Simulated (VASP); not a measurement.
**Cr: single point with PBEsol**

The system is Cr.

```
Cr
1.0
    -0.77275    1.54550    1.54550
     1.54550   -0.77275    1.54550
     1.54550    1.54550   -0.77275
Cr
1
Direct
  0.00000 0.00000 0.00000
```

This cell differs from its parent crystal: ratio of the length along [111] to the lengths across it x 0.5, volume and fractional coordinates fixed.

```
Program             : VASP 6.6.1
Task                : single point
Functional          : PBEsol
Potentials or basis : VASP PAW PBE potentials, release 64 (Cr_pv)
Cutoff              : 520 eV
k mesh              : 24 × 24 × 24
Occupations         : gaussian, width 0.15 eV
Spin                : no spin polarisation
```

```yaml
Pressure: -2.9 GPa
Band_gap_on_the_k_mesh: zero (band 6 reaches 10.93 eV, above the bottom of band 7 at 9.17 eV)
```

Levels at points of the mesh, in eV from the Fermi level:
```tsv
k point	band 2	band 3	band 4	band 5	band 6	band 7	band 8	band 9	band 10	band 11
(0.00, 0.00, 0.00)	-42.35	-42.35	-7.47	-3.28	-3.28	2.54	2.54	2.54	7.52	19.88
(0.50, 0.00, 0.00)	-42.24	-42.24	-3.15	-2.48	-0.69	0.50	0.50	2.73	7.49	7.59
(0.50, 0.50, 0.00)	-43.30	-42.15	-4.74	-1.71	0.94	0.94	3.92	6.32	6.32	7.52
(0.50, 0.50, 0.50)	-43.15	-43.15	-3.07	-3.07	-3.07	4.03	4.03	7.52	11.20	14.39
```

Wall time 26 s on 1 thread of AMD EPYC 9R45 96-Core Processor (Zen 5) (shared host), peak memory 0.14 GiB.

Caveat: the PAW data sets were made with another functional, which shifts forces and pressure a little; the run has no spin polarisation. Spin polarisation is off, so any magnetic state and its effect on volume and gap are missing.
